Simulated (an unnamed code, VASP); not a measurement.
**Sr3CuH2: VASP beside the unnamed code**

Contents of INCAR:

```
PREC = Accurate
ENCUT = 600
EDIFF = 1E-6
ISMEAR = 0
SIGMA = 0.1
LREAL = F
LASPH = T
NELM = 60
ALGO = Normal
ISIF = 3
LWAVE = F
LCHARG = F
GGA = PE
IBRION = 2
NSW = 90
EDIFFG = -0.04
```

The input KPOINTS:

```
Automatic mesh
0
Gamma
  3 3 6
```

Contents of POSCAR:

```
Sr3CuH2
1.0
    6.0832911100      0.0000000000      0.0000000000
   -3.0416455500      5.2682846400      0.0000000000
    0.0000000000      0.0000000000      3.5038300800
Sr Cu H
3 1 2
Direct
    0.5000000000      0.0000000000      0.5000000000
    0.5000000000      0.5000000000      0.5000000000
    0.0000000000      0.5000000000      0.5000000000
    0.0000000000      0.0000000000      0.0000000000
    0.3333333300      0.6666666700      0.0000000000
    0.6666666700      0.3333333300      0.0000000000
```

Input for the unnamed code:

```yaml
crystal:
  lattice:
    - [6.08329111, 0.0, 0.0]
    - [-3.04164555, 5.26828464, 0.0]
    - [0.0, 0.0, 3.50383008]
  atoms:
    - { symbol: Sr, position: [0.5, 0.0, 0.5] }
    - { symbol: Sr, position: [0.5, 0.5, 0.5] }
    - { symbol: Sr, position: [0.0, 0.5, 0.5] }
    - { symbol: Cu, position: [0.0, 0.0, 0.0] }
    - { symbol: H, position: [0.33333333, 0.66666667, 0.0] }
    - { symbol: H, position: [0.66666667, 0.33333333, 0.0] }
basis:
  ecutwfc: 420
kpoints:
  mp_grid: { grid: [3, 3, 6] }
hamiltonian:
  xc: pbe
scf:
  occupations: { method: gaussian, width: 0.1 }
  lower_state_search: "off"
output:
  forces: true
  stress: true
  eigenvalues: true
relax:
  adjacent_minimum: "off"
  f_tol: 0.04
  max_steps: 70
  cell: { stress_tol: 0.4 }
```

Change from the starting cell: species swapped into the GdB2Rh3 type (P6/mmm, No. 191).

Alike in both runs: task relaxation of cell and atoms; functional PBE; k mesh 3 × 3 × 6; occupations gaussian, width 0.1 eV; no spin polarisation.

|  | VASP | unnamed code |
| --- | --- | --- |
| version | VASP 6.6.1 | unnamed code |
| potentials or method | VASP PAW PBE potentials, release 64 (Sr_sv, Cu, H) | scalar-relativistic, plane waves, PAW |
| plane-wave cutoff (eV) | 600 | 420 |
| valence electrons in the cell | 43 | 51 |

|  | VASP | unnamed code | unnamed code less VASP |
| --- | --- | --- | --- |
| gap on the k mesh at the Fermi level, each at its own relaxed structure (eV) | none | none | - |
| relaxed volume (Å³/atom) | 23.65 | 23.51 | -0.145 |
| relaxed length of the cell vector where the two differ most in proportion (Å) | 3.395 | 3.383 | -0.0114 |

A gap of «none» marks a metal or a gap that the smearing closes. VASP's potentials hold 43 valence electrons a cell and the unnamed code's 51, so a difference there can come from the potentials and not from the codes.

The k mesh is coarse, so the values compare programs but aren't converged. Noted on VASP's run: the volume moved by over 15 %.

Run times:

|  | VASP | unnamed code |
| --- | --- | --- |
| wall time | not given | 20 s |
| run on | 1 core | 1 thread |
| processor | virtual AMD Turin | Arm Neoverse V2 |
| launch command | `mpirun -np 1 vasp_std > vasp.out` | `dft run input.yaml --threads 1 --pin off --max-ram 2560MiB --backend cpu --events-out ev --progress --plain --runs-dir out` |

Each time is that of a single run on a host shared with other jobs, which can slow it. The unnamed code's time covers its whole relaxation, of 7 steps. The unnamed code was a development build.
